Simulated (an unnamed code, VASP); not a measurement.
Two plane-wave programs on SnO2

```xyz
3
Lattice="1.6426 0.9484 4.8763 -1.6426 0.9484 4.8763 0.0000 -1.8967 4.8763" Properties=species:S:1:pos:R:3 pbc="T T T"
Sn    0.0000    0.0000    7.3144
O     0.0000    0.0000    3.4695
O     0.0000    0.0000   11.1594
```

Alike in both runs: task single point; functional LDA; k mesh 12 × 12 × 12; occupations gaussian, width 0.02 eV; no spin polarisation.

```csv
,VASP,unnamed code
version,VASP 6.6.1,unnamed code
potentials or method,"VASP PAW LDA potentials, release 64 (Sn_d, O)","scalar-relativistic, plane waves, PAW"
plane-wave cutoff (eV),600,420
valence electrons in the cell,26,26
```

```csv
,VASP,unnamed code,unnamed code less VASP
gap on the k mesh at the Fermi level (eV),1.49,1.49,+0.003
least direct gap on the mesh (eV),1.58,1.58,-0.002
pressure (GPa),-13.8,-14.3,-0.43
"traceless stress, the component that is largest in VASP (GPa)",3.63,4.01,+0.380
rms of the force components (eV/Å),0.492,0.515,+0.0234
```

LDA's correlation is that of Perdew and Zunger in VASP and of Perdew and Wang (1992) in the unnamed code. Atom by atom the forces differ by 0.023 eV/Å (rms over components).
